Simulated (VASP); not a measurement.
# MnH4 (P-6m2) in VASP: notebook

Runs on MnH4. Level: PBE. Tasks: single point, relaxation of cell and atoms.

Everything below comes from runs of VASP 6.6.1. Logs are shortened: lines on timing, memory, paths and dates and some standing lists are left out, and cuts for length are marked.

## (1) The cell of the first run

It takes space group P-6m2 (No. 187, hexagonal). Conventional cell: a = 3.453 Å, b = 3.453 Å, c = 2.801 Å, α = 90.00°, β = 90.00°, γ = 120.00°. Within 2.3 Å of Mn (site symmetry -6m2) lie 6 H at 1.73 Å. H (site symmetry mm2) has 6 H at 1.63 to 1.82 Å and 2 Mn at 1.73 Å within 2.2 Å. H (site symmetry -6m2) has 6 H at 1.75 Å within 2.3 Å.

The cell was generated, and may not be a known phase.

## (2) Single point, PBE, collinear spin, ferromagnetic start

The input, INCAR:

```
SYSTEM = MnH4
ALGO = Normal
EDIFF = 1E-6
ENCUT = 500
GGA = PE
GGA_COMPAT = .False.
ISIF = 2
ISMEAR = 0
ISPIN = 2
LASPH = .True.
LCHARG = .True.
LELF = .True.
LMAXMIX = 4
LORBIT = 11
LREAL = .False.
LVHAR = .True.
LWAVE = .False.
MAGMOM = 4 0 0 0 0
NBANDS = 20
NELM = 200
PREC = Accurate
SIGMA = 0.15
```

The input, KPOINTS:

```
k-points
0
Gamma
  3 3 4
  0 0 0
```

The input, POSCAR:

```
MnH4
1.0
    3.4525346554      0.0000000000      0.0000000000
   -1.7262673277      2.9899827191      0.0000000000
    0.0000000000      0.0000000000      2.8006541692
Mn H
1 4
Direct
    0.6666666667      0.3333333333      0.5000000000
    0.1760883682      0.8239116318      0.5000000000
    0.1760883682      0.3521767365      0.5000000000
    0.6478232635      0.8239116318      0.5000000000
    0.0000000000      0.0000000000      0.0000000000
```

Potentials or basis: VASP PAW PBE potentials, release 64 (Mn_pv, H).

Launch:

```console
> cat potpaw_PBE.64/Mn_pv/POTCAR potpaw_PBE.64/H/POTCAR > POTCAR
> mpirun -np 1 vasp_std > vasp.out
```

OUTCAR:

```text
SYSTEM = MnH4
   EDIFF = 1E-6
   ENCUT = 500
   GGA = PE
   ISIF = 2
   ISMEAR = 0
   ISPIN = 2
   LASPH = .True.
   LORBIT = 11
   LREAL = .False.
   NELM = 200
   PREC = Accurate

 ion  position               nearest neighbor table
   1  0.667  0.333  0.500-   3 1.73   4 1.73   2 1.73   2 1.73   3 1.73   4 1.73
   2  0.176  0.824  0.500-   1 1.73   1 1.73
   3  0.176  0.352  0.500-   1 1.73   1 1.73
   4  0.648  0.824  0.500-   1 1.73   1 1.73
   5  0.000  0.000  0.000-

  LATTYP: Found a hexagonal cell.
 ALAT       =     3.4525346554
 C/A-ratio  =     0.8111878515

  Lattice vectors:

 A1 = (   3.4525346554,   0.0000000000,   0.0000000000)
 A2 = (  -1.7262673277,   2.9899827191,   0.0000000000)
 A3 = (   0.0000000000,   0.0000000000,   2.8006541692)

Analysis of symmetry for initial positions (statically):
=====================================================================
 Subroutine PRICEL returns:
 Original cell was already a primitive cell.

 Routine SETGRP: Setting up the symmetry group for a
 hexagonal supercell.

 Subroutine GETGRP returns: Found 12 space group operations
 (whereof 12 operations were pure point group operations)
 out of a pool of 24 trial point group operations.

The static configuration has the point symmetry D_3h.

Analysis of symmetry for dynamics (positions and initial velocities):
=====================================================================
 Subroutine PRICEL returns:
 Original cell was already a primitive cell.

 Routine SETGRP: Setting up the symmetry group for a
 hexagonal supercell.

 Subroutine GETGRP returns: Found 12 space group operations
 (whereof 12 operations were pure point group operations)
 out of a pool of 24 trial point group operations.

The dynamic configuration has the point symmetry D_3h.

Analysis of structural, dynamic, and magnetic symmetry:
=====================================================================
 Subroutine PRICEL returns:
 Original cell was already a primitive cell.

 Routine SETGRP: Setting up the symmetry group for a
 hexagonal supercell.

 Subroutine GETGRP returns: Found 12 space group operations
 (whereof 12 operations were pure point group operations)
 out of a pool of 24 trial point group operations.

The overall configuration has the point symmetry D_3h.

 Subroutine INISYM returns: Found 12 space group operations
 (whereof 12 operations are pure point group operations),
 and found     1 'primitive' translations

----------------------------------------------------------------------------------------

                                     Primitive cell

  volume of cell :      28.9112

  direct lattice vectors                    reciprocal lattice vectors
     3.452534655  0.000000000  0.000000000     0.289642277  0.167225047  0.000000000
    -1.726267328  2.989982719  0.000000000     0.000000000  0.334450094  0.000000000
     0.000000000  0.000000000  2.800654169     0.000000000  0.000000000  0.357059437

  length of vectors
     3.452534655  3.452534655  2.800654169     0.334450094  0.334450094  0.357059437

  position of ions in fractional coordinates (direct lattice)
     0.666666667  0.333333333  0.500000000
     0.176088368  0.823911632  0.500000000
     0.176088368  0.352176736  0.500000000
     0.647823264  0.823911632  0.500000000
     0.000000000  0.000000000  0.000000000

  ion indices of the primitive-cell ions
   primitive index   ion index
                 1           1
                 2           2
                 3           3
                 4           4
                 5           5

----------------------------------------------------------------------------------------

 KPOINTS: k-points

Automatic generation of k-mesh.
 Grid dimensions read from file:
 generate k-points for:    3    3    4

 Generating k-lattice:

  Cartesian coordinates                     Fractional coordinates (reciprocal lattice)
     0.096547426  0.055741682  0.000000000     0.333333333 -0.000000000  0.000000000
     0.000000000  0.111483365  0.000000000     0.000000000  0.333333333  0.000000000
     0.000000000  0.000000000  0.089264859     0.000000000  0.000000000  0.250000000

  Length of vectors
     0.111483365  0.111483365  0.089264859

  Shift w.r.t. Gamma in fractional coordinates (k-lattice)
     0.000000000  0.000000000  0.000000000

 Subroutine IBZKPT returns following result:
 ===========================================

 Found      9 irreducible k-points:

 Following reciprocal coordinates:
            Coordinates               Weight
  0.000000  0.000000  0.000000      1.000000
  0.333333  0.000000  0.000000      6.000000
  0.333333  0.333333  0.000000      2.000000
  0.000000  0.000000  0.250000      2.000000
  0.333333  0.000000  0.250000     12.000000
  0.333333  0.333333  0.250000      4.000000
  0.000000  0.000000  0.500000      1.000000
  0.333333  0.000000  0.500000      6.000000
  0.333333  0.333333  0.500000      2.000000
   k-points           NKPTS =      9   k-points in BZ     NKDIM =      9   number of bands    NBANDS=     20
   number of dos      NEDOS =    301   number of ions     NIONS =      5
   total plane-waves  NPLWV =  15680
   dimension x,y,z NGX =    28 NGY =   28 NGZ =   20
   dimension x,y,z NGXF=    56 NGYF=   56 NGZF=   40
   ions per type =               1   4
   NGX,Y,Z   is equivalent  to a cutoff of  13.48, 13.48, 11.87 a.u.
   NGXF,Y,Z  is equivalent  to a cutoff of  26.97, 26.97, 23.74 a.u.
 SYSTEM =  MnH4
   PREC   = accura    normal or accurate (medium, high low for compatibility)
   ISTART =      0    job   : 0-new  1-cont  2-samecut
   ICHARG =      2    charge: 1-file 2-atom 10-const
   ISPIN  =      2    spin polarized calculation?
   LNONCOLLINEAR =      F non collinear calculations
   LSORBIT =      F    spin-orbit coupling
   LASPH  =      T    aspherical Exc in radial PAW
   ENCUT  =  500.0 eV  36.75 Ry    6.06 a.u.   6.29  6.29  5.11*2*pi/ulx,y,z
   NELM   =    200;   NELMIN=  2; NELMDL= -5     # of ELM steps
   EDIFF  = 0.1E-05   stopping-criterion for ELM
   LREAL  =      F    real-space projection
   EDIFFG = 0.1E-04   stopping-criterion for IOM
   NSW    =      0    number of steps for IOM
   IBRION =     -1    ionic relax: 0-MD 1-quasi-New 2-CG
   NFREE  =      0    steps in history (QN), initial steepest desc. (CG)
   ISIF   =      2    stress and relaxation
   ISYM   =      2    0-nonsym 1-usesym 2-fastsym
   POTIM  = 0.5000    time-step for ionic-motion
   TEBEG  =    0.0;   TEEND  =   0.0 temperature during run
   PSTRESS=    0.0 pullay stress
   NELECT =      17.0000    total number of electrons
   NUPDOWN=      -1.0000    fix difference up-down
   EMIN   =  10.00;   EMAX   =-10.00  energy-range for DOS
   EFERMI =   0.00;   METHOD = LEGACY
   ISMEAR =     0;   SIGMA  =   0.15  broadening in eV -4-tet -1-fermi 0-gaus
   EFERMI_NEDOS =   21; number of points for ismear=-14 and -15
   IALGO  =     38    algorithm
   IMIX   =      4    mixing-type and parameters
     AMIX     =   0.40;   BMIX     =  1.00
     AMIX_MAG =   1.60;   BMIX_MAG =  1.00
  volume/ion in A,a.u.               =       5.78        39.02
  Fermi-wavevector in a.u.,A,eV,Ry     =   1.371521  2.591799 25.593502  1.881069
  Thomas-Fermi vector in A             =   2.497210
   LORBIT       =     11    0 simple, 1 ext, 2 COOP (PROOUT), +10 PAW based schemes
   GGA     = PE    functional components
   LHFCALC =     F    Hartree Fock is set to
   AEXX    =    0.0000 exact exchange contribution
   IVDW    =     0    specifies the selected vdW correction
   LEPSILON=     F    determine dielectric tensor
   LRPA    =     F    only Hartree local field effects (RPA)
 spin polarized calculation
 Gauss-broadening in eV      SIGMA  =   0.15
  energy-cutoff  :      500.00
  volume of cell :       28.91
 maximum number of plane-waves:       748
 NGX is ok and might be reduce to    28
   NGX = 13   NGY = 13   NGZ = 11

 number of electron      16.9999992 magnetization       2.6396586

 Free energy of the ion-electron system (eV)
  ---------------------------------------------------
  ext. energy  EPLUGINS =         0.00000000
  ---------------------------------------------------
  free energy    TOTEN  =       -18.90277067 eV

  energy without entropy =      -18.88522524  energy(sigma->0) =      -18.89399795

 E-fermi :   4.4404     XC(G=0): -10.9753

 val. band max:        4.2247417216   @ k =   0.3333   0.3333   0.2500
 cond. band min:       4.5018993738   @ k =   0.3333   0.0000   0.2500
 fundamental gap:      0.2771576523
 Fermi energy:         4.4404006136

 spin component 1

 k-point     1 :       0.0000    0.0000    0.0000
  band No.  band energies     occupation
      1     -45.1124      1.00000
      2     -45.1124      1.00000
      3     -45.0620      1.00000
      4      -7.5999      1.00000
      5       0.0226      1.00000
      6       0.0226      1.00000
[... 183 lines left out ...]
      6      -0.4006      1.00000
[... 12 lines left out ...]
     19      23.5287      0.00000
     20      24.2633      0.00000
 Fermi energy:         4.4404006136

 spin component 2

 k-point     1 :       0.0000    0.0000    0.0000
  band No.  band energies     occupation
      1     -42.2971      1.00000
      2     -42.2971      1.00000
      3     -41.9293      1.00000
      4      -7.6075      1.00000
      5       1.1250      1.00000
      6       1.1250      1.00000
[... 196 lines left out ...]
     19      24.0897      0.00000
     20      24.7369      0.00000

------------------------ aborting loop because EDIFF is reached ----------------------------------------

  FORCE on cell =-STRESS in cart. coord.  units (eV):
  Direction    XX          YY          ZZ          XY          YZ          ZX
  --------------------------------------------------------------------------------------
  -------------------------------------------------------------------------------------
  Total       -0.1732026     -0.1732026     -0.1289335      0.0000000      0.0000000      0.0000000
  in kB       -9.5983979     -9.5983979     -7.1451294      0.0000000      0.0000000      0.0000000
  external PRESSURE =      -8.7806418 kB  Pullay stress =       0.0000000 kB

 VOLUME and BASIS-vectors are now :
 -----------------------------------------------------------------------------
  energy-cutoff  :      500.00
  volume of cell :       28.91
      direct lattice vectors                 reciprocal lattice vectors
     3.452534655  0.000000000  0.000000000     0.289642277  0.167225047  0.000000000
    -1.726267328  2.989982719  0.000000000     0.000000000  0.334450094  0.000000000
     0.000000000  0.000000000  2.800654169     0.000000000  0.000000000  0.357059437

 POSITION                                       TOTAL-FORCE (eV/Angst)
 -----------------------------------------------------------------------------------
      1.72627      0.99666      1.40033        -0.000000      0.000000      0.000000
     -0.81434      2.46348      1.40033         0.007231     -0.004175     -0.000000
     -0.00000      1.05300      1.40033        -0.000000      0.008350      0.000000
      0.81434      2.46348      1.40033        -0.007231     -0.004175     -0.000000
      0.00000      0.00000      0.00000        -0.000000      0.000000      0.000000
 -----------------------------------------------------------------------------------
    total drift:                                0.000001     -0.000000      0.000000

  FREE ENERGIE OF THE ION-ELECTRON SYSTEM (eV)
  ---------------------------------------------------
  free  energy   TOTEN  =       -18.9027706707 eV

  energy  without entropy=      -18.8852252374  energy(sigma->0) =      -18.89399795

 total charge

# of ion       s       p       d       tot
------------------------------------------
    1        0.322   6.264   5.166  11.752
    2        0.514   0.021   0.000   0.536
    3        0.514   0.021   0.000   0.536
    4        0.514   0.021   0.000   0.536
    5        0.377   0.014   0.000   0.391
--------------------------------------------------
tot          2.241   6.342   5.166  13.750

 magnetization (x)

# of ion       s       p       d       tot
------------------------------------------
    1        0.036   0.027   2.697   2.760
    2       -0.054   0.004   0.000  -0.051
    3       -0.054   0.004   0.000  -0.051
    4       -0.054   0.004   0.000  -0.051
    5       -0.032   0.000   0.000  -0.031
--------------------------------------------------
tot         -0.159   0.038   2.697   2.577
```

Run time: 24 s. Hardware: 1 thread of Intel Xeon 8259CL, shared host; peak memory 0.12 GiB.

Results:

```
Free energy                                           : -18.9028 eV
Pressure                                              : -0.9 GPa
Largest force                                         : 0.008 eV/Å
Net moment                                            : 2.64 μB per cell
Site moments                                          : Mn +2.76; H -0.05, -0.03 (each value once) μB
Valence electrons inside the program's atomic spheres : Mn 11.75; H 0.54, 0.39 (each value once)
```

Forces on the atoms (eV/Å):
```
Mn   0.000  0.000  0.000
H    0.007 -0.004  0.000
H    0.000  0.008  0.000
H   -0.007 -0.004  0.000
H    0.000  0.000  0.000
```

Caveat: the k points lie up to 0.70 Å⁻¹ apart.

## (3) Relaxation of cell and atoms, PBE, collinear spin, ferromagnetic start

This run uses another cell than the first one, of 10.35 Å³/atom.

The input, INCAR:

```
SYSTEM = MnH4
PREC     = Accurate       ! precision mode
ENCUT    = 500            ! plane-wave cutoff, eV
EDIFF    = 1E-7           ! SCF threshold, eV
ISMEAR   = 0              ! smearing method
SIGMA    = 0.15           ! smearing width, eV
LREAL    = .False.        ! projectors in reciprocal space
LASPH    = .True.         ! aspherical terms in the spheres
NELM     = 200            ! most SCF steps
ALGO     = Normal         ! electronic algorithm
ISIF     = 3              ! what is computed and relaxed
LWAVE    = .False.        ! write WAVECAR
LCHARG   = .False.        ! write CHGCAR
ISPIN    = 2              ! spin polarisation
MAGMOM   = 4 0 0 0 0      ! initial moments
LORBIT   = 11             ! projections on sites
LMAXMIX  = 4              ! l up to which the mixer works
GGA      = PE             ! functional
IBRION   = 2              ! ionic algorithm
NSW      = 36             ! ionic steps
EDIFFG   = -0.08          ! ionic threshold
GGA_COMPAT= .False.      
NELMIN   = 4
```

The input, KPOINTS:

```
Automatic mesh
0
Gamma
  3 3 4
  0 0 0
```

The input, POSCAR:

```
MnH4
1.0
    4.2500562200      0.0000000000      0.0000000000
   -2.1250281100      3.6806566500      0.0000000000
    0.0000000000      0.0000000000      3.3075412600
Mn H
1 4
Direct
    0.6666666700      0.3333333300      0.5000000000
    0.1288057800      0.8711942200      0.5000000000
    0.1288057800      0.2576115600      0.5000000000
    0.7423884400      0.8711942200      0.5000000000
    0.0000000000      0.0000000000      0.0000000000
```

Potentials or basis: VASP PAW PBE potentials, release 64 (Mn_pv, H).

Launch:

```console
> cat potpaw_PBE.64/Mn_pv/POTCAR potpaw_PBE.64/H/POTCAR > POTCAR
> mpirun -np 1 vasp_std > vasp.out
```

Run time: 4 min. Hardware: 1 thread of Intel Xeon 8481C, shared host; peak memory 0.19 GiB.

Results (log left out):

* Free energy: -18.9166 eV
* Relaxed volume: 5.79 Å³/atom
* Relaxed cell: a = 3.442 Å, b = 3.442 Å, c = 2.824 Å, α = 90.00°, β = 90.00°, γ = 120.00°
* Space group after relaxing (to 0.1 Å): P-6m2 (No. 187)
* Energy gained by relaxing: 429.0 meV/atom
* Ionic steps: 11
* Pressure after relaxing: -0.3 GPa
* Largest force after relaxing: 0.013 eV/Å
* Net moment: -2.63 μB per cell
* Site moments: Mn -2.75; H +0.05, +0.03 (each value once) μB
* Valence electrons inside the program's atomic spheres: Mn 11.76; H 0.54, 0.39 (each value once)

Forces on the atoms (eV/Å):
```
Mn   0.000  0.000  0.000
H   -0.012  0.007  0.000
H    0.000 -0.013  0.000
H    0.012  0.007  0.000
H    0.000  0.000  0.000
```

Stress tensor (GPa, compression positive):
```
 0.23  0.00  0.00
 0.00  0.23  0.00
 0.00  0.00 -1.30
```

Step by step:
| step | energy change (eV) | largest force (eV/Å) | pressure (GPa) | volume (Å³) |
| --- | --- | --- | --- | --- |
| 1 | 0.0000 | 0.4770 | -14.85 | 51.74 |
| 2 | -0.7634 | 0.6302 | -14.18 | 44.86 |
| 3 | -1.6894 | 1.0321 | 10.28 | 27.68 |
| 4 | -1.7778 | 0.9361 | -1.84 | 32.17 |
| 5 | -1.7843 | 0.9563 | 1.38 | 30.99 |
| 6 | -1.9603 | 0.5923 | 1.31 | 30.07 |
| 7 | -2.1005 | 0.0501 | 0.65 | 28.52 |
| 8 | -2.1027 | 0.0344 | 1.20 | 28.29 |
| 9 | -2.1277 | 0.0228 | 0.58 | 28.61 |
| 10 | -2.1381 | 0.0080 | -2.22 | 29.27 |
| 11 | -2.1451 | 0.0133 | -0.28 | 28.97 |

Final structure:
```xyz
5
Lattice="3.4417 0.0000 0.0000 -1.7209 2.9806 0.0000 0.0000 0.0000 2.8240" Properties=species:S:1:pos:R:3 pbc="T T T"
Mn    1.7208    0.9935    1.4120
H    -0.8075    2.4533    1.4120
H     0.0000    1.0547    1.4120
H     0.8075    2.4533    1.4120
H     0.0000    0.0000    0.0000
```

Levels at points of the mesh, in eV from the Fermi level:
Spin up:
```csv
k point,band 4,band 5,band 6,band 7,band 8,band 9,band 10,band 11
"(0.00, 0.00, 0.00)",-12.06,-3.33,-3.33,-2.19,1.66,1.66,2.20,6.79
"(0.00, 0.00, 0.50)",-9.66,-5.21,-2.76,-2.76,0.55,0.55,2.41,7.45
```
Spin down:
| k point | band 8 | band 9 | band 10 | band 11 | band 12 | band 13 |
| --- | --- | --- | --- | --- | --- | --- |
| (0.00, 0.00, 0.00) | -1.62 | -1.62 | 2.20 | 5.75 | 5.75 | 8.25 |
| (0.00, 0.00, 0.50) | -2.47 | -2.47 | 0.29 | 6.61 | 6.61 | 7.31 |

Caveat: the k points lie up to 0.70 Å⁻¹ apart in the final cell; the volume moved by over 15 % at a fixed basis, so the end points are rough.
